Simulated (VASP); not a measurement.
# Fe: single point with LDA

Fe:

```xyz
2
Lattice="0.0000 2.4399 2.4399 2.4399 0.0000 2.4399 2.4399 2.4399 0.0000" Properties=species:S:1:pos:R:3 pbc="T T T"
Fe    0.6100    0.6100    0.6100
Fe    4.2698    4.2698    4.2698
```

This cell differs from its parent crystal: volume scaled by 1.08.

- Program: VASP 6.6.1
- Task: single point
- Functional: LDA
- Potentials or basis: VASP PAW LDA potentials, release 64 (Fe)
- Cutoff: 520 eV
- k mesh: 13 × 13 × 13
- Occupations: fermi-dirac, width 0.1 eV
- Spin: no spin polarisation
- Dipole correction: no
- Further INCAR settings: ALGO = Normal; EDIFF = 1e-06; NBANDS = 15

| Property | Result |
| --- | --- |
| Pressure | -13.5 GPa |
| Band gap on the k mesh | zero (band 8 reaches 3.71 eV, above the bottom of band 9 at 2.92 eV) |

Levels at points of the mesh, in eV from the Fermi level:
| k point | band 5 | band 6 | band 7 | band 8 | band 9 | band 10 | band 11 | band 12 |
| --- | --- | --- | --- | --- | --- | --- | --- | --- |
| (0.00, 0.00, 0.00) | -2.43 | -2.43 | -0.41 | -0.41 | -0.41 | 1.23 | 1.23 | 14.27 |

Run time: 15 s on 1 thread of Intel(R) Xeon(R) 6975P-C (Granite Rapids), with other jobs on the host, peak memory 0.15 GiB.

Caveat: the run has no spin polarisation. Spin polarisation is off, so any magnetic state and its effect on volume and gap are missing.
